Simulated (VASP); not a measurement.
Here is a VASP 6.6.1 calculation.

INCAR

```
PREC = Accurate
ENCUT = 600
EDIFF = 1E-6
ISMEAR = 0
SIGMA = 0.1
LREAL = False
LASPH = True
NELM = 120
ALGO = Normal
ISIF = 2
LWAVE = False
LCHARG = False
GGA = CA
NBANDS = 27
GGA_COMPAT = False
```

KPOINTS

```
regular mesh
0
Gamma
  4 4 4
```

The input POSCAR:

```
BaHfO3
1.0
    4.1217873705      0.0000000000      0.0000000000
    0.0000000000      4.1217873705      0.0000000000
    0.0000000000      0.0000000000      4.1217873705
Ba O Hf
1 3 1
Direct
    0.0000000000      0.0000000000      0.0000000000
    0.5000000000      0.5000000000      0.0000000000
    0.0000000000      0.5000000000      0.5000000000
    0.5000000000      0.0000000000      0.5000000000
    0.5000000000      0.5000000000      0.5000000000
```

Potentials or basis: VASP PAW LDA potentials, release 64 (Ba_sv, O, Hf_pv).

Launch:

```console
$ cat potpaw_LDA.64/Ba_sv/POTCAR potpaw_LDA.64/O/POTCAR potpaw_LDA.64/Hf_pv/POTCAR > POTCAR
$ mpirun -np 1 vasp_std > vasp.out
```

(1) Estimate the band gap on the k mesh.

(2) Predict the pressure.

## Answers

(1) 3.47 eV (least direct gap 3.63 eV).

(2) -0.1 GPa.

Caveat: spin-orbit coupling is left out, which moves the levels of the heavy elements.

Time and hardware: the LDA single point behind this (5 atoms in its input) needed 20 s of wall time on one MPI rank of Intel Xeon 8481C. The host was shared with other jobs, which can slow a run.
